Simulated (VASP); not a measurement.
A run of VASP 6.6.1:

The input POSCAR:

```
Fe
1.0
    2.8682360852      0.0000000000      0.0000000000
    0.0000000000      2.8682360852      0.0000000000
    0.0000000000      0.0000000000      2.8682360852
Fe
2
Direct
    0.0000000000      0.0000000000      0.0000000000
    0.5000000000      0.5000000000      0.5000000000
```

Contents of INCAR.step1:

```
PREC = Accurate ; ENCUT = 520
ISMEAR = 0 ; SIGMA = 0.05
LREAL = F ; LASPH = T
NELM = 150 ; ISPIN = 2
MAGMOM = 2.5 -2.5 ; LMAXMIX = 4
NBANDS = 19 ; GGA = PE
ALGO = Normal ; EDIFF = 1E-4
LWAVE = T ; LCHARG = F
```

File INCAR.step2:

```
PREC = Accurate ; ENCUT = 520
EDIFF = 1E-6 ; ISMEAR = 0
SIGMA = 0.05 ; LREAL = F
LASPH = T ; NELM = 150
ALGO = Normal ; ISIF = 2
LWAVE = F ; LCHARG = T
ISPIN = 2 ; MAGMOM = 2.5 -2.5
LORBIT = 11 ; LMAXMIX = 4
METAGGA = R2SCAN ; LMIXTAU = T
LELF = T ; LVHAR = T
NBANDS = 19 ; ISTART = 1
```

The input KPOINTS:

```
Automatic mesh
0
Gamma
  12 12 12
```

Potentials or basis: VASP PAW PBE potentials, release 64 (Fe).

Launch:

```sh
$ cat potpaw_PBE.64/Fe/POTCAR > POTCAR
$ cp INCAR.step1 INCAR
$ mpirun -np 1 vasp_std > vasp.out
$ cp INCAR.step2 INCAR
$ mpirun -np 1 vasp_std > vasp.out
```

Hardware: 1 thread of Intel(R) Xeon(R) Platinum 8559C (Emerald Rapids), with other jobs on the host.

Question: How long does it take, and how much memory?

Answer: Run time: 2.1 min on 1 thread of Intel(R) Xeon(R) Platinum 8559C (Emerald Rapids), with other jobs on the host, peak memory 0.19 GiB. Counts: k points 84.
